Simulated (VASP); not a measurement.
Wanted: the native input for a VASP 6.6.1 run.

```
Task                   : single point
Functional             : PBE
Potentials or basis    : VASP PAW PBE potentials, release 64 (Zr_sv, Mo_sv, Rh_pv)
Cutoff                 : 500 eV
k mesh                 : 6 × 6 × 6
Occupations            : gaussian, width 0.1 eV
Spin                   : no spin polarisation
Dipole correction      : no
Further INCAR settings : ALGO = Normal; EDIFF = 1e-06; NBANDS = 40
```

The structure of Zr3MoRh lies in POSCAR:

```
Zr3MoRh
1.0
    4.9231100333      0.0000000000      0.0000000000
    0.0000000000      4.9231100333      0.0000000000
    0.0000000000      0.0000000000      4.9231100333
Zr Mo Rh
3 1 1
Direct
    0.0000000000      0.5000000000      0.5000000000
    0.5000000000      0.0000000000      0.5000000000
    0.5000000000      0.5000000000      1.0000000000
    1.0000000000      0.0000000000      0.0000000000
    0.5000000000      0.5000000000      0.5000000000
```

The input as run:

INCAR

```
SYSTEM = Zr3MoRh
PREC     = Accurate       ! precision mode
ENCUT    = 500            ! plane-wave cutoff, eV
EDIFF    = 1E-6           ! SCF threshold, eV
ISMEAR   = 0              ! smearing method
SIGMA    = 0.1            ! smearing width, eV
LREAL    = .False.        ! projectors in reciprocal space
LASPH    = .True.         ! aspherical terms in the spheres
NELM     = 120            ! most SCF steps
ALGO     = Normal         ! electronic algorithm
ISIF     = 2              ! what is computed and relaxed
LWAVE    = .False.        ! write WAVECAR
LCHARG   = .False.        ! write CHGCAR
GGA      = PE             ! functional
NBANDS   = 40             ! bands
GGA_COMPAT= .False.
```

KPOINTS

```
Automatic mesh
0
Gamma
  6 6 6
  0 0 0
```

Potentials or basis: VASP PAW PBE potentials, release 64 (Zr_sv, Mo_sv, Rh_pv).

Command:

```bash
$ cat potpaw_PBE.64/Zr_sv/POTCAR potpaw_PBE.64/Mo_sv/POTCAR potpaw_PBE.64/Rh_pv/POTCAR > POTCAR
$ mpirun -np 1 vasp_std > vasp.out
```

Results of the run:

```yaml
Pressure: 0.3 GPa
Band_gap_on_the_k_mesh: zero (an odd number of electrons rules out a gap without spin polarisation)
```

It took 82 s on 1 thread of Intel(R) Xeon(R) Processor (Emerald Rapids), on a shared host, peak memory 0.25 GiB.
